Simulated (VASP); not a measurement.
# Ga24BN24Cl3 in VASP: single point with PBE+D3(BJ)

Aim: the single point of Ga24BN24Cl3 with PBE+D3(BJ).

Program: VASP 6.6.1. These are calculated values, not measurements. Logs are shortened: lines on timing, memory, paths and dates and some standing lists are left out, and cuts for length are marked.

## Step 1: The cell of the first run

The cell holds a slab with vacuum, 52 atoms: a = 9.567 Å, b = 10.370 Å, c = 19.182 Å, α = 90.00°, β = 90.00°, γ = 90.00°.

## Step 2: Single point, PBE+D3(BJ)

Contents of INCAR:

```
SYSTEM = Ga24BN24Cl3
  PREC = Accurate
  ENCUT = 520
  EDIFF = 1E-6
  ISMEAR = 0
  SIGMA = 0.03
  LREAL = Auto
  LASPH = .TRUE.
  NELM = 120
  ALGO = Normal
  ISIF = 2
  LWAVE = .FALSE.
  LCHARG = .FALSE.
  GGA = PE
  IVDW = 12
  NBANDS = 260
  GGA_COMPAT = .FALSE.
  NELMDL = -8
```

Contents of KPOINTS:

```
Automatic mesh
0
G
  1 1 1
  0 0 0
```

Contents of POSCAR:

```
Ga24BN24Cl3
1.0
    9.5670000000      0.0000000000      0.0000000000
    0.0000000000     10.3700000000      0.0000000000
    0.0000000000      0.0000000000     19.1823400000
Ga N B Cl
24 24 1 3
Direct
    0.1666670000      0.0000000000      0.1303280000
    0.0000000000      0.2500000000      0.1783190000
    0.0033616900      0.0042080700      0.2804478800
    0.1678504200      0.2673051500      0.3112823100
    0.1666670000      0.5000000000      0.1303280000
    0.0000000000      0.7500000000      0.1783190000
    0.0002480300      0.5028649000      0.2819929400
    0.1679614300      0.7665180100      0.3123130600
    0.5000000000      0.0000000000      0.1303280000
    0.3333330000      0.2500000000      0.1783190000
    0.3312840400      0.0051237400      0.2782200100
    0.4973648000      0.2653040200      0.3172408900
    0.5000000000      0.5000000000      0.1303280000
    0.3333330000      0.7500000000      0.1783190000
    0.3336300800      0.5036286200      0.2808865900
    0.4958740400      0.7553794100      0.3229110900
    0.8333330000      0.0000000000      0.1303280000
    0.6666670000      0.2500000000      0.1783190000
    0.6729840200      0.0056661700      0.2774143000
    0.8326713600      0.2675324000      0.3120374300
    0.8333330000      0.5000000000      0.1303280000
    0.6666670000      0.7500000000      0.1783190000
    0.6654668600      0.5029766400      0.2821786900
    0.8328311300      0.7656814800      0.3113673500
    0.1666670000      0.1885000000      0.1303280000
    0.0000000000      0.4385000000      0.1783190000
    0.0000527200      0.1897198100      0.2810082000
    0.1674842400      0.4420775500      0.3220447300
    0.1666670000      0.6885000000      0.1303280000
    0.0000000000      0.9385000000      0.1783190000
    0.0006137000      0.6886280300      0.2813345200
    0.1692758900      0.9420558100      0.3211004700
    0.5000000000      0.1885000000      0.1303280000
    0.3333330000      0.4385000000      0.1783190000
    0.3339979300      0.1898129100      0.2779026800
    0.4989236900      0.4421080100      0.3228921800
    0.5000000000      0.6885000000      0.1303280000
    0.3333330000      0.9385000000      0.1783190000
    0.3340329800      0.6906670200      0.2784623000
    0.5042913900      0.9444947400      0.3259205800
    0.8333330000      0.1885000000      0.1303280000
    0.6666670000      0.4385000000      0.1783190000
    0.6646231600      0.1900001900      0.2815617200
    0.8330034400      0.4424370600      0.3222687500
    0.8333330000      0.6885000000      0.1303280000
    0.6666670000      0.9385000000      0.1783190000
    0.6628512200      0.6903918400      0.2828727400
    0.8362430600      0.9407877000      0.3171175200
    0.5081811400      0.9678857200      0.4021637700
    0.4093888200      0.7904343100      0.4383155200
    0.6702530700      0.9593104700      0.4511445400
    0.4094238800      1.1124585900      0.4340096100
```

Potentials or basis: VASP PAW PBE potentials, release 64 (Ga_d, N, B, Cl).

Started as:

```sh
> cat potpaw_PBE.64/Ga_d/POTCAR potpaw_PBE.64/N/POTCAR potpaw_PBE.64/B/POTCAR potpaw_PBE.64/Cl/POTCAR > POTCAR
> mpirun -np 1 vasp_gam > vasp.out
```

OUTCAR:

```text
SYSTEM = Ga24BN24Cl3
   PREC = Accurate
   ENCUT = 520
   EDIFF = 1E-6
   ISMEAR = 0
   LREAL = Auto
   LASPH = .TRUE.
   NELM = 120
   ISIF = 2
   GGA = PE
   IVDW = 12
   NELMDL = -8
 IVDW          = 12

 ion  position               nearest neighbor table
   1  0.167  0.000  0.130-  38 1.95  30 1.95  25 1.95
   2  0.000  0.250  0.178-  25 1.95  41 1.95  26 1.95  27 2.07
   3  0.003  0.004  0.280-  48 1.87  32 1.88  27 1.92  30 2.07
   4  0.168  0.267  0.311-  28 1.82  27 1.89  35 1.89
   5  0.167  0.500  0.130-  34 1.95  26 1.95  29 1.95
   6  0.000  0.750  0.178-  29 1.95  45 1.95  30 1.95  31 2.08
   7  0.000  0.503  0.282-  28 1.88  44 1.88  31 1.93  26 2.10
   8  0.168  0.767  0.312-  32 1.83  39 1.89  31 1.89
   9  0.500  0.000  0.130-  38 1.95  46 1.95  33 1.95
  10  0.333  0.250  0.178-  25 1.95  33 1.95  34 1.95  35 2.01
  11  0.331  0.005  0.278-  32 1.87  35 1.92  40 1.99  38 2.04
  12  0.497  0.265  0.317-  36 1.84  35 1.90  43 1.91
  13  0.500  0.500  0.130-  34 1.95  42 1.95  37 1.95
  14  0.333  0.750  0.178-  29 1.95  37 1.95  38 1.95  39 2.02
  15  0.334  0.504  0.281-  36 1.89  28 1.89  39 1.94  34 2.08
  16  0.496  0.755  0.323-  39 1.89  47 1.90  40 1.96  50 2.39
  17  0.833  0.000  0.130-  46 1.95  30 1.95  41 1.95
[... 17 lines left out ...]
  35  0.334  0.190  0.278-   4 1.89  12 1.90  11 1.92  10 2.01
  36  0.499  0.442  0.323-  12 1.84  23 1.88  15 1.89
  37  0.500  0.688  0.130-  14 1.95  22 1.95  13 1.95
  38  0.333  0.938  0.178-   1 1.95   9 1.95  14 1.95  11 2.04
  39  0.334  0.691  0.278-   8 1.89  16 1.89  15 1.94  14 2.02
  40  0.504  0.944  0.326-  49 1.48  16 1.96  19 1.97  11 1.99
  41  0.833  0.188  0.130-  18 1.95   2 1.95  17 1.95
  42  0.667  0.438  0.178-  21 1.95  13 1.95  18 1.95  23 2.10
  43  0.665  0.190  0.282-  20 1.89  12 1.91  19 1.91  18 2.08
  44  0.833  0.442  0.322-  20 1.82   7 1.88  23 1.89
  45  0.833  0.688  0.130-  22 1.95   6 1.95  21 1.95
  46  0.667  0.938  0.178-  17 1.95   9 1.95  22 1.95  19 2.03
  47  0.663  0.690  0.283-  24 1.88  16 1.90  23 1.94  22 2.10
  48  0.836  0.941  0.317-  24 1.82  19 1.86   3 1.87
  49  0.508  0.968  0.402-  40 1.48  51 1.82  52 1.87  50 2.18
  50  0.409  0.790  0.438-  49 2.18  16 2.39
  51  0.670  0.959  0.451-  49 1.82
  52  0.409  0.112  0.434-  49 1.87

  LATTYP: Found a simple orthorhombic cell.
 ALAT       =     9.5670000000
 B/A-ratio  =     1.0839343577
 C/A-ratio  =     2.0050527856

  Lattice vectors:

 A1 = (   9.5670000000,   0.0000000000,   0.0000000000)
 A2 = (   0.0000000000,  10.3700000000,   0.0000000000)
 A3 = (   0.0000000000,   0.0000000000,  19.1823400000)

Analysis of symmetry for initial positions (statically):
=====================================================================
 Subroutine PRICEL returns:
 Original cell was already a primitive cell.

 Routine SETGRP: Setting up the symmetry group for a
 simple orthorhombic supercell.

 Subroutine GETGRP returns: Found  1 space group operations
 (whereof  1 operations were pure point group operations)
 out of a pool of  8 trial point group operations.

The static configuration has the point symmetry C_1 .

Analysis of symmetry for dynamics (positions and initial velocities):
=====================================================================
 Subroutine PRICEL returns:
 Original cell was already a primitive cell.

 Routine SETGRP: Setting up the symmetry group for a
 simple orthorhombic supercell.

 Subroutine GETGRP returns: Found  1 space group operations
 (whereof  1 operations were pure point group operations)
 out of a pool of  8 trial point group operations.

The dynamic configuration has the point symmetry C_1 .

 Subroutine INISYM returns: Found  1 space group operations
 (whereof  1 operations are pure point group operations),
 and found     1 'primitive' translations

----------------------------------------------------------------------------------------

                                     Primitive cell

  volume of cell :    1903.0759

  direct lattice vectors                    reciprocal lattice vectors
     9.567000000  0.000000000  0.000000000     0.104525975  0.000000000  0.000000000
     0.000000000 10.370000000  0.000000000     0.000000000  0.096432015  0.000000000
     0.000000000  0.000000000 19.182340000     0.000000000  0.000000000  0.052131283

  length of vectors
     9.567000000 10.370000000 19.182340000     0.104525975  0.096432015  0.052131283

  position of ions in fractional coordinates (direct lattice)
     0.166667000  0.000000000  0.130328000
     0.000000000  0.250000000  0.178319000
     0.003361690  0.004208070  0.280447880
     0.167850420  0.267305150  0.311282310
     0.166667000  0.500000000  0.130328000
     0.000000000  0.750000000  0.178319000
[... 44 lines left out ...]
     0.670253070  0.959310470  0.451144540
     0.409423880  0.112458590  0.434009610

  ion indices of the primitive-cell ions
   primitive index   ion index
                 1           1
                 2           2
                 3           3
                 4           4
                 5           5
                 6           6
[... 44 lines left out ...]
                51          51
                52          52

----------------------------------------------------------------------------------------

 KPOINTS: Automatic mesh

Automatic generation of k-mesh.
 Grid dimensions read from file:
 generate k-points for:    1    1    1

 Generating k-lattice:

  Cartesian coordinates                     Fractional coordinates (reciprocal lattice)
     0.104525975  0.000000000  0.000000000     1.000000000  0.000000000  0.000000000
     0.000000000  0.096432015  0.000000000     0.000000000  1.000000000  0.000000000
     0.000000000  0.000000000  0.052131283     0.000000000  0.000000000  1.000000000

  Length of vectors
     0.104525975  0.096432015  0.052131283

  Shift w.r.t. Gamma in fractional coordinates (k-lattice)
     0.000000000  0.000000000  0.000000000

 Subroutine IBZKPT returns following result:
 ===========================================

 Found      1 irreducible k-points:

 Following reciprocal coordinates:
            Coordinates               Weight
  0.000000  0.000000  0.000000      1.000000
   k-points           NKPTS =      1   k-points in BZ     NKDIM =      1   number of bands    NBANDS=    260
   number of dos      NEDOS =    301   number of ions     NIONS =     52
   total plane-waves  NPLWV = 829440
   dimension x,y,z NGX =    72 NGY =   80 NGZ =  144
   dimension x,y,z NGXF=   144 NGYF=  160 NGZF=  288
   ions per type =              24  24   1   3
   NGX,Y,Z   is equivalent  to a cutoff of  12.51, 12.83, 12.48 a.u.
   NGXF,Y,Z  is equivalent  to a cutoff of  25.02, 25.65, 24.96 a.u.
 SYSTEM =  Ga24BN24Cl3
   PREC   = accura    normal or accurate (medium, high low for compatibility)
   ISTART =      0    job   : 0-new  1-cont  2-samecut
   ICHARG =      2    charge: 1-file 2-atom 10-const
   ISPIN  =      1    spin polarized calculation?
   LNONCOLLINEAR =      F non collinear calculations
   LSORBIT =      F    spin-orbit coupling
   LASPH  =      T    aspherical Exc in radial PAW
   ENCUT  =  520.0 eV  38.22 Ry    6.18 a.u.  17.79 19.28 35.67*2*pi/ulx,y,z
   NELM   =    120;   NELMIN=  2; NELMDL= -8     # of ELM steps
   EDIFF  = 0.1E-05   stopping-criterion for ELM
   LREAL  =      T    real-space projection
   EDIFFG = 0.1E-04   stopping-criterion for IOM
   NSW    =      0    number of steps for IOM
   IBRION =     -1    ionic relax: 0-MD 1-quasi-New 2-CG
   NFREE  =      0    steps in history (QN), initial steepest desc. (CG)
   ISIF   =      2    stress and relaxation
   ISYM   =      2    0-nonsym 1-usesym 2-fastsym
   POTIM  = 0.5000    time-step for ionic-motion
   TEBEG  =    0.0;   TEEND  =   0.0 temperature during run
   PSTRESS=    0.0 pullay stress
   NELECT =     456.0000    total number of electrons
   NUPDOWN=      -1.0000    fix difference up-down
   EMIN   =  10.00;   EMAX   =-10.00  energy-range for DOS
   EFERMI =   0.00;   METHOD = LEGACY
   ISMEAR =     0;   SIGMA  =   0.03  broadening in eV -4-tet -1-fermi 0-gaus
   EFERMI_NEDOS =   21; number of points for ismear=-14 and -15
   IALGO  =     38    algorithm
   IMIX   =      4    mixing-type and parameters
     AMIX     =   0.40;   BMIX     =  1.00
     AMIX_MAG =   1.60;   BMIX_MAG =  1.00
  volume/ion in A,a.u.               =      36.60       246.97
  Fermi-wavevector in a.u.,A,eV,Ry     =   1.016821  1.921513 14.067396  1.033924
  Thomas-Fermi vector in A             =   2.150186
   LORBIT       =      0    0 simple, 1 ext, 2 COOP (PROOUT), +10 PAW based schemes
   GGA     = PE    functional components
   LHFCALC =     F    Hartree Fock is set to
   AEXX    =    0.0000 exact exchange contribution
   IVDW    =    12    specifies the selected vdW correction
   LEPSILON=     F    determine dielectric tensor
   LRPA    =     F    only Hartree local field effects (RPA)
 non-spin polarized calculation
 Gauss-broadening in eV      SIGMA  =   0.03
  energy-cutoff  :      520.00
  volume of cell :     1903.08
 maximum number of plane-waves:     25614
 NGX is ok and might be reduce to    70
   NGX = 35   NGY = 39   NGZ = 71

 number of electron     455.9999952 magnetization

 Free energy of the ion-electron system (eV)
  ---------------------------------------------------
  ext. energy  EPLUGINS =         0.00000000
  ---------------------------------------------------
  free energy    TOTEN  =      -286.75140307 eV

  energy without entropy =     -286.75140307  energy(sigma->0) =     -286.75140307

 E-fermi :  -1.6437     XC(G=0):  -4.5401

 val. band max:       -1.8109238104   @ k =   0.0000   0.0000   0.0000
 cond. band min:      -0.9977787534   @ k =   0.0000   0.0000   0.0000
 fundamental gap:      0.8131450570
 Fermi energy:        -1.6436745843

 k-point     1 :       0.0000    0.0000    0.0000
  band No.  band energies     occupation
      1     -18.7085      2.00000
      2     -17.9833      2.00000
      3     -17.8104      2.00000
      4     -17.6966      2.00000
      5     -17.6336      2.00000
      6     -17.6045      2.00000
[... 232 lines left out ...]
    239       1.4197      0.00000
    240       1.5641      0.00000
 [bands above 240 left out]

------------------------ aborting loop because EDIFF is reached ----------------------------------------

 Edisp (eV)   -8.46722

 E8    (eV) :    -3.5414

  FORCE on cell =-STRESS in cart. coord.  units (eV):
  Direction    XX          YY          ZZ          XY          YZ          ZX
  --------------------------------------------------------------------------------------
  -------------------------------------------------------------------------------------
  Total      16.40054    -4.10389   -12.81561     0.13244    -6.40903     0.01775
  in kB      13.80742    -3.45502   -10.78931     0.11150    -5.39569     0.01495
  external pressure =       -0.15 kB  Pullay stress =        0.00 kB

 VOLUME and BASIS-vectors are now :
 -----------------------------------------------------------------------------
  energy-cutoff  :      520.00
  volume of cell :     1903.08
      direct lattice vectors                 reciprocal lattice vectors
     9.567000000  0.000000000  0.000000000     0.104525975  0.000000000  0.000000000
     0.000000000 10.370000000  0.000000000     0.000000000  0.096432015  0.000000000
     0.000000000  0.000000000 19.182340000     0.000000000  0.000000000  0.052131283

 POSITION                                       TOTAL-FORCE (eV/Angst)
 -----------------------------------------------------------------------------------
      1.59450      0.00000      2.50000        -0.168910      1.732631      1.648697
      0.00000      2.59250      3.42058         0.041235     -0.823752     -1.559553
      0.03216      0.04364      5.37965        -0.004353     -0.004795      0.028333
      1.60582      2.77195      5.97112        -0.001345      0.022860      0.004976
      1.59450      5.18500      2.50000         0.019445      1.650276      1.768710
      0.00000      7.77750      3.42058         0.073587     -0.923466     -1.500832
[... 44 lines left out ...]
      6.41231      9.94805      8.65401        -0.056062      0.012554     -0.028404
      3.91696      1.16620      8.32532         0.016665     -0.040938     -0.010506
 -----------------------------------------------------------------------------------
    total drift:                                0.005104      0.005536      0.001973

  FREE ENERGIE OF THE ION-ELECTRON SYSTEM (eV)
  ---------------------------------------------------
  free  energy   TOTEN  =      -295.2186247889 eV

  energy  without entropy=     -295.2186247889  energy(sigma->0) =     -295.21862479
```

It took 27 min on 1 thread of AMD EPYC 7R13 (Zen 3), shared host; peak memory 1.5 GiB.

What came out:

```yaml
Free_energy: -295.2186 eV
Largest_force: 2.432 eV/Å
Band_gap_on_the_k_mesh: 0.81 eV
Dispersion_energy_per_atom: -0.163 eV
```

Forces in eV/Å, atoms in the order of the input:
```
Ga  -0.169  1.733  1.649
Ga   0.041 -0.824 -1.560
Ga  -0.004 -0.005  0.028
Ga  -0.001  0.023  0.005
Ga   0.019  1.650  1.769
Ga   0.074 -0.923 -1.501
Ga   0.002 -0.001  0.022
Ga  -0.003  0.020 -0.001
Ga  -0.036  1.797  1.559
Ga   0.075 -0.744 -1.607
Ga  -0.016  0.001  0.016
Ga   0.000  0.025  0.001
Ga  -0.013  1.650  1.762
Ga   0.098 -1.044 -1.495
Ga   0.002 -0.002  0.024
Ga  -0.013 -0.012  0.003
Ga   0.207  1.704  1.723
Ga  -0.152 -0.731 -1.441
Ga   0.019 -0.002  0.011
Ga   0.000  0.021  0.005
Ga  -0.006  1.575  1.829
Ga  -0.222 -1.062 -1.322
Ga  -0.003 -0.004  0.024
Ga  -0.001  0.025  0.003
N   -0.029 -0.599  0.527
N   -0.026 -0.258 -0.867
N   -0.002 -0.008  0.017
N   -0.002 -0.019 -0.015
N   -0.064 -0.464  0.551
N    0.065 -0.275 -1.020
N    0.001 -0.003  0.018
N    0.003 -0.019 -0.011
N    0.072 -0.650  0.513
N    0.006 -0.250 -0.934
N    0.000 -0.005  0.011
N    0.001 -0.013 -0.013
N    0.081 -0.435  0.542
N    0.273 -0.297 -0.599
N   -0.004 -0.001  0.014
N    0.000  0.010 -0.017
N   -0.052 -0.599  0.599
N    0.010 -0.231 -0.823
N    0.000 -0.007  0.018
N    0.001 -0.019 -0.014
N   -0.036 -0.409  0.663
N   -0.217 -0.298 -0.685
N    0.008 -0.001  0.016
N   -0.002 -0.024 -0.016
B    0.035  0.034  0.064
Cl   0.018 -0.002 -0.006
Cl  -0.056  0.013 -0.028
Cl   0.017 -0.041 -0.011
```

Levels at points of the mesh, in eV from the valence-band top:
| k point | band 226 | band 227 | band 228 | band 229 | band 230 | band 231 |
| --- | --- | --- | --- | --- | --- | --- |
| (0.00, 0.00, 0.00) | -0.27 | -0.24 | 0.00 | 0.81 | 1.60 | 1.85 |

Caveat: the k points lie up to 0.66 Å⁻¹ apart; there is no dipole correction, which matters where the two faces differ.
